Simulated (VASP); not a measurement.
# Si16C16Cl (a cell with a defect) in VASP: notebook

The runs below take Si16C16Cl (a cell with a defect) through single point, with PBE.

Everything below comes from runs of VASP 6.6.1. Logs are shortened: lines on timing, memory, paths and dates and some standing lists are left out, and cuts for length are marked.

### 1 The cell of the first run

The cell holds a defect, 33 atoms: a = 6.188 Å, b = 6.188 Å, c = 10.129 Å, α = 90.00°, β = 90.00°, γ = 120.00°.

### 2 Single point, PBE

File INCAR:

```
PREC = Accurate ; ENCUT = 520
EDIFF = 1E-6 ; ISMEAR = -1
SIGMA = 0.01 ; LREAL = Auto
LASPH = True ; NELM = 120
ALGO = Normal ; ISIF = 2
LWAVE = False ; LCHARG = True
GGA = PE ; LELF = True
LVHAR = True ; NELECT = 136.0
NBANDS = 90 ; GGA_COMPAT = False
```

File KPOINTS:

```
Automatic mesh
0
Gamma
  1 1 1
```

File POSCAR:

```
Si16C16Cl
1.0
    6.1879230300      0.0000000600      0.0000000000
   -3.0939615600      5.3588985100      0.0000000000
    0.0000000000      0.0000000000     10.1287833600
Si C Cl
16 16 1
Direct
    0.3275554261      0.1543302189      0.9400262264
    0.1699868691      0.3302318539      0.4377051856
    0.0034572253     -0.0249291902      0.6736523783
   -0.0019632920     -0.0061354026      0.1947373075
    0.3392405860      0.6808438288      0.9415675764
    0.1723665947      0.8337948519      0.4302861306
    0.0098770302      0.5152954463      0.6732625980
    0.0020730689      0.4976028180      0.1973314987
    0.8331168671      0.1618035774      1.0218484918
    0.6649360631      0.3349169529      0.4358136454
    0.4955827024     -0.0044772316      0.6776300525
    0.5039763722      0.0002931516      0.1924010941
    0.8397424497      0.6651471273      0.9431733961
    0.6648594027      0.8255082554      0.4364458043
    0.5001057978      0.4983162053      0.6919203177
    0.4963028781      0.4947453222      0.1902844529
    0.3295981077      0.1583263760      0.7467392411
    0.1693204873      0.3290810577      0.2528427067
    0.0026843261     -0.0107104100      0.4904113183
    0.0029362327     -0.0170062934      0.0105654348
    0.3431048446      0.6782919984      0.7452500198
    0.1709031760      0.8323738510      0.2504351125
    0.0040846095      0.5056285344      0.4912009491
    0.0172478842      0.5240015264      0.0161112144
    0.8382452854      0.1488287095      0.6964958919
    0.6642867615      0.3352104834      0.2509604470
    0.5035013502      0.0006226970      0.4918596660
    0.4969228325      0.0013721048      0.0043128576
    0.8332228673      0.6530252334      0.7512827286
    0.6607910923      0.8218089878      0.2509831546
    0.4990645423      0.4972337067      0.5050115910
    0.4960659060      0.4963499430     -0.0041351462
   -0.0150140510      0.2858798311      0.8390930774
```

Potentials or basis: VASP PAW PBE potentials, release 64 (Si, C, Cl).

Launch:

```sh
cat potpaw_PBE.64/Si/POTCAR potpaw_PBE.64/C/POTCAR potpaw_PBE.64/Cl/POTCAR > POTCAR
mpirun -np 1 vasp_gam > vasp.out
```

OUTCAR:

```text
PREC = Accurate
   ENCUT = 520
   EDIFF = 1E-6
   ISMEAR = -1
   LREAL = Auto
   LASPH = True
   NELM = 120
   ISIF = 2
   GGA = PE
   NELECT = 136.0

 ion  position               nearest neighbor table
   1  0.328  0.154  0.940-  28 1.85  20 1.88  32 1.92  17 1.96  33 2.82   5 2.97  13 3.02  12 3.11
                            15 3.12  16 3.12   4 3.13
   2  0.170  0.330  0.438-  18 1.87  31 1.89  19 1.90  23 1.91   7 3.02   8 3.03  10 3.05   4 3.05
                            16 3.06   3 3.06  14 3.06   6 3.08   6 3.11  15 3.12  14 3.12  10 3.14
   3  0.003  0.975  0.674-  25 1.83  19 1.86  29 1.90  17 1.90  33 2.60   7 2.87   6 2.97  11 2.98
                            14 3.01  15 3.04   2 3.06
   4  0.998  0.994  0.195-  20 1.87  22 1.88  18 1.89  30 1.90   9 2.50   6 2.98  14 3.03   2 3.05
                            12 3.08   8 3.08  16 3.09  16 3.10  13 3.10   8 3.10  12 3.11   1 3.13
   5  0.339  0.681  0.942-  28 1.83  24 1.88  32 1.91  21 1.99  33 2.55   1 2.97  13 3.04  12 3.06
                            16 3.12   9 3.12  15 3.13  13 3.15
   6  0.172  0.834  0.430-  22 1.82  19 1.85  23 1.86  27 1.88   8 2.97   3 2.97   4 2.98  12 2.99
                             7 3.00  11 3.05  14 3.07  10 3.08   2 3.08   2 3.11  10 3.11  14 3.12
   7  0.010  0.515  0.673-  23 1.84  29 1.86  21 1.93  25 1.98  33 2.15   3 2.87  11 2.99   6 3.00
                             2 3.02  10 3.03  15 3.09  15 3.11
   8  0.002  0.498  0.197-  24 1.84  22 1.87  18 1.89  26 1.89   9 2.53   6 2.97  10 3.02   2 3.03
                            16 3.07  12 3.08   4 3.08   4 3.10  12 3.11  16 3.12  13 3.12
   9  0.833  0.162  0.022-  28 1.81  20 1.87  24 1.94  33 2.04  12 2.47   4 2.50   8 2.53   5 3.12

  10  0.665  0.335  0.436-  26 1.87  27 1.88  31 1.89  23 1.90   8 3.02   7 3.03  14 3.04  16 3.05
                             2 3.05  12 3.05  11 3.05   6 3.08   6 3.11  15 3.13   2 3.14
  11  0.496  0.996  0.678-  21 1.83  25 1.85  27 1.88  17 1.90   3 2.98   7 2.99  14 3.05   6 3.05
                            10 3.05  15 3.09  15 3.10
  12  0.504  0.000  0.192-  22 1.88  26 1.89  30 1.89  28 1.91   9 2.47   6 2.99  10 3.05  14 3.06
                             5 3.06   4 3.08   8 3.08  16 3.08  16 3.10   8 3.11   1 3.11   4 3.11
  13  0.840  0.665  0.943-  20 1.84  24 1.86  32 1.92  29 1.94   1 3.02   5 3.04   4 3.10  16 3.11
                             8 3.12  15 3.13   5 3.15
  14  0.665  0.826  0.436-  30 1.88  27 1.89  31 1.89  19 1.89   3 3.01   4 3.03  10 3.04  11 3.05
                            12 3.06  16 3.06   2 3.06   6 3.07   6 3.12   2 3.12  15 3.13
  15  0.500  0.498  0.692-  29 1.89  21 1.89  31 1.89  17 1.90   3 3.04   7 3.09  11 3.09  11 3.10
                             7 3.11   1 3.12   2 3.12  14 3.13   5 3.13  13 3.13  10 3.13
  16  0.496  0.495  0.190-  30 1.86  26 1.86  18 1.86  32 1.97  10 3.05   2 3.06  14 3.06   8 3.07
                            12 3.08   4 3.09   4 3.10  12 3.10  13 3.11   5 3.12   8 3.12   1 3.12
  17  0.330  0.158  0.747-  11 1.90   3 1.90  15 1.90   1 1.96
  18  0.169  0.329  0.253-  16 1.86   2 1.87   8 1.89   4 1.89
  19  0.003  0.989  0.490-   6 1.85   3 1.86  14 1.89   2 1.90
  20  0.003  0.983  0.011-  13 1.84   4 1.87   9 1.87   1 1.88
  21  0.343  0.678  0.745-  11 1.83  15 1.89   7 1.93   5 1.99
  22  0.171  0.832  0.250-   6 1.82   8 1.87   4 1.88  12 1.88
  23  0.004  0.506  0.491-   7 1.84   6 1.86  10 1.90   2 1.91
  24  0.017  0.524  0.016-   8 1.84  13 1.86   5 1.88   9 1.94  33 2.27
  25  0.838  0.149  0.696-  33 1.69   3 1.83  11 1.85   7 1.98
  26  0.664  0.335  0.251-  16 1.86  10 1.87   8 1.89  12 1.89
  27  0.504  0.001  0.492-  10 1.88   6 1.88  11 1.88  14 1.89
  28  0.497  0.001  0.004-   9 1.81   5 1.83   1 1.85  12 1.91
  29  0.833  0.653  0.751-   7 1.86  15 1.89   3 1.90  13 1.94
  30  0.661  0.822  0.251-  16 1.86  14 1.88  12 1.89   4 1.90
  31  0.499  0.497  0.505-   2 1.89  14 1.89  15 1.89  10 1.89
  32  0.496  0.496  0.996-   5 1.91  13 1.92   1 1.92  16 1.97
  33  0.985  0.286  0.839-  25 1.69   9 2.04   7 2.15  24 2.27   5 2.55   3 2.60   1 2.82

  LATTYP: Found a hexagonal cell.
 ALAT       =     6.1879230300
 C/A-ratio  =     1.6368631786

  Lattice vectors:

 A1 = (   6.1879230300,   0.0000000600,   0.0000000000)
 A2 = (  -3.0939615600,   5.3588985100,   0.0000000000)
 A3 = (   0.0000000000,   0.0000000000,  10.1287833600)

Analysis of symmetry for initial positions (statically):
=====================================================================
 Subroutine PRICEL returns:
 Original cell was already a primitive cell.

 Routine SETGRP: Setting up the symmetry group for a
 hexagonal supercell.

 Subroutine GETGRP returns: Found  1 space group operations
 (whereof  1 operations were pure point group operations)
 out of a pool of 24 trial point group operations.

The static configuration has the point symmetry C_1 .

Analysis of symmetry for dynamics (positions and initial velocities):
[... 108 lines left out ...]
 generate k-points for:    1    1    1

 Generating k-lattice:

  Cartesian coordinates                     Fractional coordinates (reciprocal lattice)
     0.161605112  0.093302757  0.000000000     1.000000000  0.000000000  0.000000000
    -0.000000002  0.186605511  0.000000000     0.000000000  1.000000000  0.000000000
     0.000000000  0.000000000  0.098728541     0.000000000  0.000000000  1.000000000

  Length of vectors
     0.186605511  0.186605511  0.098728541

  Shift w.r.t. Gamma in fractional coordinates (k-lattice)
     0.000000000  0.000000000  0.000000000

 Subroutine IBZKPT returns following result:
 ===========================================

 Found      1 irreducible k-points:

 Following reciprocal coordinates:
            Coordinates               Weight
  0.000000  0.000000  0.000000      1.000000
   k-points           NKPTS =      1   k-points in BZ     NKDIM =      1   number of bands    NBANDS=     90
   number of dos      NEDOS =    301   number of ions     NIONS =     33
   total plane-waves  NPLWV = 184320
   dimension x,y,z NGX =    48 NGY =   48 NGZ =   80
   dimension x,y,z NGXF=    96 NGYF=   96 NGZF=  160
   ions per type =              16  16   1
   NGX,Y,Z   is equivalent  to a cutoff of  12.90, 12.90, 13.13 a.u.
   NGXF,Y,Z  is equivalent  to a cutoff of  25.79, 25.79, 26.26 a.u.
 SYSTEM =  unknown system
   PREC   = accura    normal or accurate (medium, high low for compatibility)
   ISTART =      0    job   : 0-new  1-cont  2-samecut
   ICHARG =      2    charge: 1-file 2-atom 10-const
   ISPIN  =      1    spin polarized calculation?
   LNONCOLLINEAR =      F non collinear calculations
   LSORBIT =      F    spin-orbit coupling
   LASPH  =      T    aspherical Exc in radial PAW
   ENCUT  =  520.0 eV  38.22 Ry    6.18 a.u.  11.51 11.51 18.83*2*pi/ulx,y,z
   NELM   =    120;   NELMIN=  2; NELMDL= -5     # of ELM steps
   EDIFF  = 0.1E-05   stopping-criterion for ELM
   LREAL  =      T    real-space projection
   EDIFFG = 0.1E-04   stopping-criterion for IOM
   NSW    =      0    number of steps for IOM
   IBRION =     -1    ionic relax: 0-MD 1-quasi-New 2-CG
   NFREE  =      0    steps in history (QN), initial steepest desc. (CG)
   ISIF   =      2    stress and relaxation
   ISYM   =      2    0-nonsym 1-usesym 2-fastsym
   POTIM  = 0.5000    time-step for ionic-motion
   TEBEG  =    0.0;   TEEND  =   0.0 temperature during run
   PSTRESS=    0.0 pullay stress
   NELECT =     136.0000    total number of electrons
   NUPDOWN=      -1.0000    fix difference up-down
   EMIN   =  10.00;   EMAX   =-10.00  energy-range for DOS
   EFERMI =   0.00;   METHOD = LEGACY
   ISMEAR =    -1;   SIGMA  =   0.01  broadening in eV -4-tet -1-fermi 0-gaus
   EFERMI_NEDOS =   21; number of points for ismear=-14 and -15
   IALGO  =     38    algorithm
   IMIX   =      4    mixing-type and parameters
     AMIX     =   0.40;   BMIX     =  1.00
     AMIX_MAG =   1.60;   BMIX_MAG =  1.00
  volume/ion in A,a.u.               =      10.18        68.68
  Fermi-wavevector in a.u.,A,eV,Ry     =   1.211142  2.288727 19.957924  1.466866
  Thomas-Fermi vector in A             =   2.346667
   LORBIT       =      0    0 simple, 1 ext, 2 COOP (PROOUT), +10 PAW based schemes
   GGA     = PE    functional components
   LHFCALC =     F    Hartree Fock is set to
   AEXX    =    0.0000 exact exchange contribution
   IVDW    =     0    specifies the selected vdW correction
   LEPSILON=     F    determine dielectric tensor
   LRPA    =     F    only Hartree local field effects (RPA)
 non-spin polarized calculation
  energy-cutoff  :      520.00
  volume of cell :      335.88
 maximum number of plane-waves:      4519
 NGX is ok and might be reduce to    48

 number of electron     135.9999997 magnetization

 Free energy of the ion-electron system (eV)
  ---------------------------------------------------
  ext. energy  EPLUGINS =         0.00000000
  ---------------------------------------------------
  free energy    TOTEN  =      -206.26207243 eV

  energy without entropy =     -206.26207243  energy(sigma->0) =     -206.26207243

 E-fermi :   9.9307     XC(G=0): -11.4662

 val. band max:        9.6717622255   @ k =   0.0000   0.0000   0.0000
 cond. band min:      10.1858796987   @ k =   0.0000   0.0000   0.0000
 fundamental gap:      0.5141174732
 Fermi energy:         9.9306539077

 k-point     1 :       0.0000    0.0000    0.0000
  band No.  band energies     occupation
      1     -11.5099      2.00000
      2      -6.7287      2.00000
      3      -6.2623      2.00000
      4      -5.1119      2.00000
      5      -4.2461      2.00000
      6      -3.7617      2.00000
[... 72 lines left out ...]
     79      13.0082      0.00000
     80      13.0583      0.00000
 [bands above 80 left out]

------------------------ aborting loop because EDIFF is reached ----------------------------------------

  FORCE on cell =-STRESS in cart. coord.  units (eV):
  Direction    XX          YY          ZZ          XY          YZ          ZX
  --------------------------------------------------------------------------------------
  -------------------------------------------------------------------------------------
  Total       38.7097646     49.2252808     41.2348277     -1.7777152      0.6491012     -2.2688073
  in kB      184.6517352    234.8124200    196.6966878     -8.4799844      3.0963159    -10.8225717
  external PRESSURE =     205.3869477 kB  Pullay stress =       0.0000000 kB

 VOLUME and BASIS-vectors are now :
 -----------------------------------------------------------------------------
  energy-cutoff  :      520.00
  volume of cell :      335.88
      direct lattice vectors                 reciprocal lattice vectors
     6.187923030  0.000000060  0.000000000     0.161605112  0.093302757  0.000000000
    -3.093961560  5.358898510  0.000000000    -0.000000002  0.186605511  0.000000000
     0.000000000  0.000000000 10.128783360     0.000000000  0.000000000  0.098728541

 POSITION                                       TOTAL-FORCE (eV/Angst)
 -----------------------------------------------------------------------------------
      1.54940      0.82704      9.52132        -0.012010     -0.050154     -0.062568
      0.03014      1.76968      4.43342         0.060947      0.008135     -0.053286
     -2.99544      5.22531      6.82328         0.156214     -0.109212     -0.220426
      3.10080      5.32602      1.97245         0.032523      0.006413      0.012450
     -0.00731      3.64857      9.53693         0.002154      0.110468     -0.041974
     -1.51314      4.46822      4.35827         0.065940      0.038356     -0.114643
[... 25 lines left out ...]
      1.53393      2.65989     10.08690        -0.040457     -0.018180     -0.213118
      5.21052      1.53200      8.49899        -1.526526     -0.418185      0.130546
 -----------------------------------------------------------------------------------
    total drift:                               -0.032429     -0.003689     -0.036846

  FREE ENERGIE OF THE ION-ELECTRON SYSTEM (eV)
  ---------------------------------------------------
  free  energy   TOTEN  =      -206.2620724326 eV

  energy  without entropy=     -206.2620724326  energy(sigma->0) =     -206.26207243
```

Run time: 73 s. Hardware: 1 thread of Intel Xeon 8481C, shared host; peak memory 0.4 GiB.

Results:

```
Free energy   : -206.2621 eV
Largest force : 1.588 eV/Å
```

Forces in eV/Å, atoms in the order of the input:
```
Si  -0.012 -0.050 -0.063
Si   0.061  0.008 -0.053
Si   0.156 -0.109 -0.220
Si   0.033  0.006  0.012
Si   0.002  0.110 -0.042
Si   0.066  0.038 -0.115
Si   0.095  0.105 -0.231
Si   0.065  0.017  0.049
Si   0.089  0.043  1.232
Si  -0.003  0.047 -0.030
Si   0.023  0.007  0.145
Si   0.054  0.038 -0.058
Si   0.093  0.025 -0.029
Si   0.040 -0.029 -0.020
Si  -0.021 -0.004  0.070
Si  -0.008 -0.020 -0.049
C   -0.145  0.061  0.172
C    0.052  0.002 -0.013
C    0.102 -0.039 -0.157
C    0.118 -0.059  0.017
C    0.050 -0.062  0.155
C    0.064  0.037 -0.031
C    0.047  0.072 -0.150
C    0.105  0.194  0.125
C    0.317  0.009 -0.580
C   -0.006  0.037 -0.031
C    0.044  0.036  0.107
C   -0.011  0.050 -0.073
C    0.087 -0.083 -0.096
C    0.011 -0.055 -0.033
C   -0.001  0.002  0.071
C   -0.040 -0.018 -0.213
Cl  -1.527 -0.418  0.131
```

Caveat: the k points lie up to 1.17 Å⁻¹ apart, too coarse for converged energies, forces and pressures; the cell carries a net charge on a neutralising background, which shifts energy and pressure; the cell is charged against a uniform background, so pressure and absolute levels hang on convention.

### 3 Single point, PBE

File INCAR:

```
SYSTEM = Si16C16Cl
ALGO = Normal
EDIFF = 1E-6
ENCUT = 520
GGA = PE
GGA_COMPAT = .FALSE.
ISIF = 2
ISMEAR = -1
LASPH = .TRUE.
LCHARG = .TRUE.
LELF = .TRUE.
LREAL = Auto
LVHAR = .TRUE.
LWAVE = .FALSE.
NBANDS = 90
NELECT = 136.0
NELM = 120
PREC = Accurate
SIGMA = 0.01
```

File KPOINTS:

```
k-points
0
G
  1 1 1
  0 0 0
```

File POSCAR:

```
Si16C16Cl
1.0
    6.1879230300      0.0000000600      0.0000000000
   -3.0939615600      5.3588985100      0.0000000000
    0.0000000000      0.0000000000     10.1287833600
Si C Cl
16 16 1
Direct
    0.3333335375      0.1618101142      0.9431657940
    0.1778642627      0.3382851879      0.4359030935
    0.0129695746     -0.0060318367      0.6729518006
    0.0028904413      0.0006473345      0.1974553042
    0.3348963471      0.6751954666      0.9401688891
    0.1688877629      0.8305301885      0.4297305851
    0.0076169276      0.5105263693      0.6771370022
    0.0042151965      0.4999268030      0.1927006365
    0.8362325012      0.1704204601      1.0258969543
    0.6682091672      0.3380187097      0.4362779658
    0.4793758631     -0.0010591783      0.6726327100
    0.5021381270      0.0040411233      0.1955910132
    0.8489327548      0.6644822518      0.9414357738
    0.6677657736      0.8319493179      0.4373097777
    0.5059090608      0.5030836028      0.6925158482
    0.5057859225      0.5060196540      0.1897117286
    0.3285737430      0.1691132942      0.7506092025
    0.1788051280      0.3389244984      0.2509719983
    0.0091707006     -0.0013049324      0.4906582383
    0.0141703924     -0.0149228430      0.0161417215
    0.3364680088      0.6736389900      0.7467250242
    0.1683806169      0.8320640859      0.2503351005
    0.0049782959      0.5006831151      0.4915053292
    0.0123713103      0.5072773806      0.0050307128
    0.8189884425      0.1676547800      0.6939522498
    0.6682802378      0.3420047901      0.2509541284
    0.4942733808     -0.0006051672      0.4891893551
    0.4876585579     -0.0009477749      0.0117797958
    0.8428350735      0.6628936791      0.7461486470
    0.6667251547      0.8325035363      0.2526202713
    0.5059181855      0.5034538282      0.5056409855
    0.5075737606      0.5057362002     -0.0052283673
   -0.1825916119      0.0327098956      0.8397666035
```

Potentials or basis: VASP PAW PBE potentials, release 64 (Si, C, Cl).

Launch:

```sh
cat potpaw_PBE.64/Si/POTCAR potpaw_PBE.64/C/POTCAR potpaw_PBE.64/Cl/POTCAR > POTCAR
mpirun -np 1 vasp_gam > vasp.out
```

Wall time 77 s (1 thread of Intel Xeon 8481C, shared host); peak memory 0.4 GiB.

It converged, with:

| Item | Value |
| --- | --- |
| Free energy | -206.4252 eV |
| Largest force | 1.157 eV/Å |

Forces in eV/Å, atoms in the order of the input:
```
Si  -0.050 -0.050 -0.020
Si   0.025 -0.020 -0.026
Si   0.010 -0.111 -0.158
Si  -0.022 -0.044  0.039
Si  -0.040  0.053 -0.050
Si  -0.011 -0.060 -0.063
Si   0.020 -0.027  0.089
Si  -0.003 -0.042 -0.030
Si  -0.039 -0.083  0.828
Si  -0.034 -0.015 -0.007
Si  -0.129 -0.043 -0.137
Si  -0.013 -0.027 -0.008
Si   0.072 -0.035 -0.005
Si  -0.027 -0.043 -0.034
Si   0.001  0.032  0.050
Si  -0.019  0.006 -0.022
C   -0.097 -0.010 -0.066
C    0.020 -0.014 -0.023
C    0.018 -0.063 -0.106
C    0.059 -0.124  0.098
C    0.085  0.102  0.159
C   -0.015 -0.048 -0.018
C    0.004 -0.048  0.068
C    0.031  0.003 -0.035
C   -0.104 -0.218 -0.306
C   -0.040  0.003 -0.025
C   -0.051 -0.045 -0.096
C   -0.073 -0.054 -0.038
C   -0.006 -0.033  0.039
C   -0.033 -0.036 -0.021
C   -0.010  0.000  0.048
C   -0.015  0.043 -0.141
Cl   0.484  1.051  0.019
```

Levels at points of the mesh, in eV from the Fermi level:
| k point | band 66 | band 67 | band 68 | band 69 | band 70 | band 71 |
| --- | --- | --- | --- | --- | --- | --- |
| (0.00, 0.00, 0.00) | -1.27 | -1.24 | -0.30 | 0.27 | 0.75 | 1.02 |

Caveat: the k points lie up to 1.17 Å⁻¹ apart, too coarse for converged energies, forces and pressures; the cell carries a net charge on a neutralising background, which shifts energy and pressure; the cell is charged against a uniform background, so pressure and absolute levels hang on convention.
